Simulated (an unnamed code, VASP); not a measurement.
# Two plane-wave programs on Cu

```
CELL_PARAMETERS angstrom
1.23864 -4.03089 0.00000
1.23864 4.03089 0.00000
0.00000 0.00000 2.51421
ATOMIC_POSITIONS crystal
Cu 0.13404 0.86596 0.15295
Cu 0.86596 0.13404 0.84705
```

Change from the starting cell: mode 4 frozen in at +0.000 Å and mode 5 at -0.244 Å (largest displacements).

Alike in both runs: task single point; functional PBE; k mesh 18 × 18 × 18; occupations gaussian, width 0.15 eV; no spin polarisation.

|  | VASP | unnamed code |
| --- | --- | --- |
| version | VASP 6.6.1 | unnamed code |
| potentials or method | VASP PAW PBE potentials, release 64 (Cu) | scalar-relativistic, plane waves, PAW |
| plane-wave cutoff (eV) | 520 | 520 |
| valence electrons in the cell | 22 | 38 |

```tsv
	VASP	unnamed code	unnamed code less VASP
gap on the k mesh at the Fermi level (eV)	none	none	-
pressure (GPa)	6.3	5.7	-0.59
traceless stress, the component that is largest in VASP (GPa)	9.49	9.42	-0.074
rms of the force components (eV/Å)	0.613	0.611	-0.0014
```

Atom by atom the forces differ by 0.004 eV/Å (rms over components). A gap of «none» marks a metal or a gap that the smearing closes. With one functional, cell and mesh, what is left measures potentials, basis and numerics. VASP's potentials hold 22 valence electrons a cell and the unnamed code's 38, so a difference there can come from the potentials and not from the codes.

Time and hardware:

- unnamed code: 56 s of wall time on 2 threads of an Arm Neoverse N1, started by `dft run input.yaml --threads 2 --pin off --max-ram 4096MiB --backend cpu --events-out ev --progress --plain --runs-dir out`.

Each run was timed once on a host shared with other jobs, which can slow it. A time includes anything else that the run computed. The unnamed code was a development build. These times show the scale of the cost.
